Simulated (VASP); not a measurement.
# SiO2 (rutile type) (P4_2/mnm) in VASP: density of states with LDA

Aim: the density of states of SiO2 (rutile type) with LDA.

All numbers are computed with VASP 6.6.1; they aren't measurements. Logs are shortened: lines on timing, memory, paths and dates and some standing lists are left out, and cuts for length are marked.

### Step 1. The cell of the first run

The structure is tetragonal, space group P4_2/mnm (No. 136). The conventional cell has a = 4.155 Å, b = 4.155 Å, c = 2.661 Å, α = 90.00°, β = 90.00°, γ = 90.00°. Si (site symmetry mmm) has 6 O at 1.75 to 1.80 Å within 2.3 Å. Within 2.3 Å of O (site symmetry m2m) lie 3 Si at 1.75 to 1.80 Å and 1 O at 2.28 Å.

### Step 2. Density of states, LDA

POSCAR

```
SiO2
1.0
    4.1548573945      0.0000000000      0.0000000000
    0.0000000000      4.1548573945      0.0000000000
    0.0000000000      0.0000000000      2.6614412670
Si O
2 4
Direct
    0.0000000000      0.0000000000      0.0000000000
    0.5000000000      0.5000000000      0.5000000000
    0.3055797227      0.3055797227      0.0000000000
    0.6944202773      0.6944202773      0.0000000000
    0.8055797227      0.1944202773      0.5000000000
    0.1944202773      0.8055797227      0.5000000000
```

INCAR.step1

```
SYSTEM = SiO2
PREC = Accurate ; ENCUT = 520
EDIFF = 1E-6 ; ISMEAR = -1
SIGMA = 0.08 ; LREAL = .FALSE.
LASPH = .TRUE. ; NELM = 120
ALGO = Normal ; ISIF = 2
LWAVE = .FALSE. ; LCHARG = .TRUE.
NBANDS = 25 ; GGA_COMPAT = .FALSE.
NEDOS = 2001 ; LORBIT = 11
```

KPOINTS.step1

```
regular mesh
0
G
  8 8 11
  0 0 0
```

INCAR.step2

```
SYSTEM = SiO2
PREC = Accurate ; ENCUT = 520
EDIFF = 1E-6 ; ISMEAR = -5
SIGMA = 0.08 ; LREAL = .FALSE.
LASPH = .TRUE. ; NELM = 120
ALGO = Normal ; ISIF = 2
LWAVE = .FALSE. ; LCHARG = .FALSE.
LORBIT = 11 ; NEDOS = 2001
ICHARG = 11 ; GGA_COMPAT = .FALSE.
```

KPOINTS.step2

```
regular mesh
0
G
  12 12 17
  0 0 0
```

Potentials or basis: VASP PAW LDA potentials, release 64 (Si, O).

Command:

```
> cat potpaw_LDA.64/Si/POTCAR potpaw_LDA.64/O/POTCAR > POTCAR
> cp INCAR.step1 INCAR
> cp KPOINTS.step1 KPOINTS
> mpirun -np 1 vasp_std > vasp.out
> cp INCAR.step2 INCAR
> cp KPOINTS.step2 KPOINTS
> mpirun -np 1 vasp_std > vasp.out
```

OUTCAR:

```text
SYSTEM = SiO2
   PREC = Accurate
   ENCUT = 520
   EDIFF = 1E-6
   ISMEAR = -5
   LREAL = .FALSE.
   LASPH = .TRUE.
   NELM = 120
   ISIF = 2
   LORBIT = 11
   ICHARG = 11

 ion  position               nearest neighbor table
   1  0.000  0.000  0.000-   5 1.75   6 1.75   5 1.75   6 1.75   3 1.80   4 1.80
   2  0.500  0.500  0.500-   3 1.75   4 1.75   3 1.75   4 1.75   5 1.80   6 1.80
   3  0.306  0.306  0.000-   2 1.75   2 1.75   1 1.80
   4  0.694  0.694  0.000-   2 1.75   2 1.75   1 1.80
   5  0.806  0.194  0.500-   1 1.75   1 1.75   2 1.80
   6  0.194  0.806  0.500-   1 1.75   1 1.75   2 1.80

  LATTYP: Found a simple tetragonal cell.
 ALAT       =     4.1548573945
 C/A-ratio  =     0.6405613994

  Lattice vectors:

 A1 = (   4.1548573945,   0.0000000000,   0.0000000000)
 A2 = (   0.0000000000,   4.1548573945,   0.0000000000)
 A3 = (   0.0000000000,   0.0000000000,   2.6614412670)

Analysis of symmetry for initial positions (statically):
=====================================================================
 Subroutine PRICEL returns:
 Original cell was already a primitive cell.

 Routine SETGRP: Setting up the symmetry group for a
 simple tetragonal supercell.

 Subroutine GETGRP returns: Found 16 space group operations
 (whereof  8 operations were pure point group operations)
 out of a pool of 16 trial point group operations.

The static configuration has the point symmetry D_2h.
 The point group associated with its full space group is D_4h.

Analysis of symmetry for dynamics (positions and initial velocities):
=====================================================================
 Subroutine PRICEL returns:
 Original cell was already a primitive cell.

 Routine SETGRP: Setting up the symmetry group for a
 simple tetragonal supercell.

 Subroutine GETGRP returns: Found 16 space group operations
 (whereof  8 operations were pure point group operations)
 out of a pool of 16 trial point group operations.

The dynamic configuration has the point symmetry D_2h.
 The point group associated with its full space group is D_4h.

 Subroutine INISYM returns: Found 16 space group operations
 (whereof  8 operations are pure point group operations),
 and found     1 'primitive' translations

----------------------------------------------------------------------------------------

                                     Primitive cell

  volume of cell :      45.9440

  direct lattice vectors                    reciprocal lattice vectors
     4.154857394  0.000000000  0.000000000     0.240682147  0.000000000  0.000000000
     0.000000000  4.154857394  0.000000000     0.000000000  0.240682147  0.000000000
     0.000000000  0.000000000  2.661441267     0.000000000  0.000000000  0.375736265

  length of vectors
     4.154857394  4.154857394  2.661441267     0.240682147  0.240682147  0.375736265

  position of ions in fractional coordinates (direct lattice)
     0.000000000  0.000000000  0.000000000
     0.500000000  0.500000000  0.500000000
     0.305579723  0.305579723  0.000000000
     0.694420277  0.694420277  0.000000000
     0.805579723  0.194420277  0.500000000
     0.194420277  0.805579723  0.500000000

  ion indices of the primitive-cell ions
   primitive index   ion index
                 1           1
                 2           2
                 3           3
                 4           4
                 5           5
                 6           6

----------------------------------------------------------------------------------------

 KPOINTS: regular mesh

Automatic generation of k-mesh.
 Grid dimensions read from file:
 generate k-points for:   12   12   17

 Generating k-lattice:

  Cartesian coordinates                     Fractional coordinates (reciprocal lattice)
     0.020056846  0.000000000  0.000000000     0.083333333  0.000000000  0.000000000
     0.000000000  0.020056846  0.000000000     0.000000000  0.083333333  0.000000000
     0.000000000  0.000000000  0.022102133     0.000000000  0.000000000  0.058823529

  Length of vectors
     0.020056846  0.020056846  0.022102133

  Shift w.r.t. Gamma in fractional coordinates (k-lattice)
     0.000000000  0.000000000  0.000000000

 TETIRR: Found   3678 inequivalent tetrahedra from    14688

 Subroutine IBZKPT returns following result:
 ===========================================

 Found    252 irreducible k-points:

 Following reciprocal coordinates:
            Coordinates               Weight
  0.000000  0.000000  0.000000      1.000000
  0.083333  0.000000  0.000000      4.000000
  0.166667  0.000000  0.000000      4.000000
  0.250000  0.000000  0.000000      4.000000
  0.333333  0.000000  0.000000      4.000000
  0.416667  0.000000  0.000000      4.000000
[... 16 lines left out ...]
  0.333333  0.333333  0.000000      4.000000
  0.416667  0.333333  0.000000      8.000000
 [... further k-points ...]
   k-points           NKPTS =    252   k-points in BZ     NKDIM =    252   number of bands    NBANDS=     20
   number of dos      NEDOS =   2001   number of ions     NIONS =      6
   total plane-waves  NPLWV =  20480
   dimension x,y,z NGX =    32 NGY =   32 NGZ =   20
   dimension x,y,z NGXF=    64 NGYF=   64 NGZF=   40
   ions per type =               2   4
   NGX,Y,Z   is equivalent  to a cutoff of  12.80, 12.80, 12.49 a.u.
   NGXF,Y,Z  is equivalent  to a cutoff of  25.61, 25.61, 24.99 a.u.
 SYSTEM =  SiO2
   PREC   = accura    normal or accurate (medium, high low for compatibility)
   ISTART =      0    job   : 0-new  1-cont  2-samecut
   ICHARG =     11    charge: 1-file 2-atom 10-const
   ISPIN  =      1    spin polarized calculation?
   LNONCOLLINEAR =      F non collinear calculations
   LSORBIT =      F    spin-orbit coupling
   LASPH  =      T    aspherical Exc in radial PAW
   ENCUT  =  520.0 eV  38.22 Ry    6.18 a.u.   7.73  7.73  4.95*2*pi/ulx,y,z
   NELM   =    120;   NELMIN=  2; NELMDL=  0     # of ELM steps
   EDIFF  = 0.1E-05   stopping-criterion for ELM
   LREAL  =      F    real-space projection
   EDIFFG = 0.1E-04   stopping-criterion for IOM
   NSW    =      0    number of steps for IOM
   IBRION =     -1    ionic relax: 0-MD 1-quasi-New 2-CG
   NFREE  =      0    steps in history (QN), initial steepest desc. (CG)
   ISIF   =      2    stress and relaxation
   ISYM   =      2    0-nonsym 1-usesym 2-fastsym
   POTIM  = 0.5000    time-step for ionic-motion
   TEBEG  =    0.0;   TEEND  =   0.0 temperature during run
   PSTRESS=    0.0 pullay stress
   NELECT =      32.0000    total number of electrons
   NUPDOWN=      -1.0000    fix difference up-down
   EMIN   =  10.00;   EMAX   =-10.00  energy-range for DOS
   EFERMI =   0.00;   METHOD = LEGACY
   ISMEAR =    -5;   SIGMA  =   0.08  broadening in eV -4-tet -1-fermi 0-gaus
   EFERMI_NEDOS =   21; number of points for ismear=-14 and -15
   IALGO  =     38    algorithm
   IMIX   =      4    mixing-type and parameters
     AMIX     =   0.40;   BMIX     =  1.00
     AMIX_MAG =   1.60;   BMIX_MAG =  1.00
  volume/ion in A,a.u.               =       7.66        51.67
  Fermi-wavevector in a.u.,A,eV,Ry     =   1.451159  2.742294 28.652013  2.105864
  Thomas-Fermi vector in A             =   2.568689
   LORBIT       =     11    0 simple, 1 ext, 2 COOP (PROOUT), +10 PAW based schemes
   GGA     = CA    functional components
   LHFCALC =     F    Hartree Fock is set to
   AEXX    =    0.0000 exact exchange contribution
   IVDW    =     0    specifies the selected vdW correction
   LEPSILON=     F    determine dielectric tensor
   LRPA    =     F    only Hartree local field effects (RPA)
 non-spin polarized calculation
 Fermi weights with tetrahedron method with Bloechl corrections
  energy-cutoff  :      520.00
  volume of cell :       45.94
 maximum number of plane-waves:      1262
 NGX is ok and might be reduce to    32

 number of electron      31.9999969 magnetization

 Free energy of the ion-electron system (eV)
  ---------------------------------------------------
  ext. energy  EPLUGINS =         0.00000000
  ---------------------------------------------------
  free energy    TOTEN  =       -51.96956166 eV

  energy without entropy =      -51.96956166  energy(sigma->0) =      -51.96956166

 E-fermi :   8.3124     XC(G=0): -12.8031

 val. band max:        8.2979898678   @ k =   0.0000   0.0000   0.0000
 cond. band min:      14.1167387194   @ k =   0.0000   0.0000   0.0000
 fundamental gap:      5.8187488516
 Fermi energy:         8.3123649517

 k-point     1 :       0.0000    0.0000    0.0000
  band No.  band energies     occupation
      1     -14.2640      2.00000
      2     -10.4440      2.00000
      3     -10.4440      2.00000
      4     -10.1775      2.00000
      5      -2.7296      2.00000
      6       1.7010      2.00000
[... 12 lines left out ...]
     19      16.6636      0.00000
     20      16.6636      0.00000

 k-point     2 :       0.0833    0.0000    0.0000
  band No.  band energies     occupation
      1     -14.2262      2.00000
      2     -10.7185      2.00000
      3     -10.4239      2.00000
      4      -9.9866      2.00000
      5      -2.6819      2.00000
      6       1.4561      2.00000
[... 12 lines left out ...]
     19      16.6639      0.00000
     20      16.6888      0.00000
[... 465 lines left out ...]
      3     -10.7600      2.00000
      4     -10.1390      2.00000
      5      -1.0077      2.00000
      6       0.3908      2.00000
[... 12 lines left out ...]
     19      17.4076      0.00000
     20      18.0154      0.00000

 k-point    24 :       0.4167    0.3333    0.0000
  band No.  band energies     occupation
      1     -12.8881      2.00000
      2     -12.3289      2.00000
      3     -10.7285      2.00000
      4     -10.3651      2.00000
      5      -0.5771      2.00000
      6       0.2098      2.00000
[... 12 lines left out ...]
     19      17.7283      0.00000
     20      18.0803      0.00000

 [... further k-points ...]

------------------------ aborting loop because EDIFF is reached ----------------------------------------

  FORCE on cell =-STRESS in cart. coord.  units (eV):
  Direction    XX          YY          ZZ          XY          YZ          ZX
  --------------------------------------------------------------------------------------
  -------------------------------------------------------------------------------------
  Total        0.2339086      0.2339086      0.4999696      0.0000000      0.0000000      0.0000000
  in kB        8.1569479      8.1569479     17.4351249      0.0000000      0.0000000      0.0000000
  external PRESSURE =      11.2496736 kB  Pullay stress =       0.0000000 kB

 VOLUME and BASIS-vectors are now :
 -----------------------------------------------------------------------------
  energy-cutoff  :      520.00
  volume of cell :       45.94
      direct lattice vectors                 reciprocal lattice vectors
     4.154857394  0.000000000  0.000000000     0.240682147  0.000000000  0.000000000
     0.000000000  4.154857394  0.000000000     0.000000000  0.240682147  0.000000000
     0.000000000  0.000000000  2.661441267     0.000000000  0.000000000  0.375736265

 POSITION                                       TOTAL-FORCE (eV/Angst)
 -----------------------------------------------------------------------------------
      0.00000      0.00000      0.00000         0.000000      0.000000      0.000000
      2.07743      2.07743      1.33072         0.000000      0.000000      0.000000
      1.26964      1.26964      0.00000        -0.025857     -0.025857      0.000000
      2.88522      2.88522      0.00000         0.025857      0.025857      0.000000
      3.34707      0.80779      1.33072        -0.025857      0.025857      0.000000
      0.80779      3.34707      1.33072         0.025857     -0.025857      0.000000
 -----------------------------------------------------------------------------------
    total drift:                                0.000000     -0.000000     -0.000000

  FREE ENERGIE OF THE ION-ELECTRON SYSTEM (eV)
  ---------------------------------------------------
  free  energy   TOTEN  =       -51.9695616610 eV

  energy  without entropy=      -51.9695616610  energy(sigma->0) =      -51.96956166

 total charge

# of ion       s       p       d       tot
------------------------------------------
    1        0.596   0.903   0.000   1.499
    2        0.596   0.903   0.000   1.499
    3        1.539   3.684   0.000   5.223
    4        1.539   3.684   0.000   5.223
    5        1.539   3.684   0.000   5.223
    6        1.539   3.684   0.000   5.223
--------------------------------------------------
tot          7.348  16.544   0.000  23.892
```

Wall time 56 s (1 thread of Intel Xeon 6975P-C (Granite Rapids), shared host); peak memory 0.28 GiB.

Results:

| Property | Result |
| --- | --- |
| Valence electrons inside the program's atomic spheres | Si 1.50; O 5.22 |

Levels at points of the mesh, in eV from the valence-band top:
| k point | band 12 | band 13 | band 14 | band 15 | band 16 | band 17 | band 18 | band 19 | band 20 |
| --- | --- | --- | --- | --- | --- | --- | --- | --- | --- |
| (0.00, 0.00, 0.00) | -3.24 | -2.57 | -0.91 | -0.91 | 0.00 | 5.82 | 6.43 | 8.37 | 8.37 |
| (0.50, 0.00, 0.00) | -4.02 | -2.77 | -2.77 | -1.09 | -1.09 | 7.75 | 7.75 | 8.92 | 8.92 |
| (0.50, 0.50, 0.00) | -3.38 | -2.77 | -2.77 | -2.36 | -2.36 | 7.40 | 7.40 | 9.94 | 9.94 |
